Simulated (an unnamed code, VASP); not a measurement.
## Two plane-wave programs on InSb

```xyz
2
Lattice="3.0910 0.0000 0.0000 0.0000 6.2338 0.0000 0.0000 0.0000 3.0907" Properties=species:S:1:pos:R:3 pbc="T T T"
In    0.0000    0.0000    3.4758
Sb    0.0000    3.1169    0.3877
```

Alike in both runs: functional PBE; k mesh 14 × 8 × 14; occupations gaussian, width 0.1 eV; no spin polarisation.

The unnamed code relaxed the structure, and its values are those at the end. VASP's run is a single point on that final structure, the one shown.

```csv
,VASP,unnamed code
version,VASP 6.6.1,unnamed code
potentials or method,"VASP PAW PBE potentials, release 64 (In_d, Sb), cutoff 520 eV","scalar-relativistic, plane waves, PAW"
valence electrons in the cell,18,28
```

```tsv
	VASP	unnamed code	unnamed code less VASP
gap on the k mesh at the Fermi level (eV)	none	none	-
pressure (GPa)	0.0	0.0	+0.03
```

A gap of «none» marks a metal or a gap that the smearing closes. VASP's potentials hold 18 valence electrons a cell and the unnamed code's 28, so a difference there can come from the potentials and not from the codes.

Spin-orbit coupling is off throughout.

Time and hardware:

- unnamed code: 5.3 min of wall time on 2 threads of an Intel Xeon at 2.7 GHz, started by `dft run input.yaml --threads 2 --pin off --max-ram 5120MiB --backend cpu --events-out ev --progress --plain --runs-dir out`.

Each run was timed once on a shared host, so it is rough. The unnamed code's time covers its whole relaxation, of 12 steps. The unnamed code was a development build.
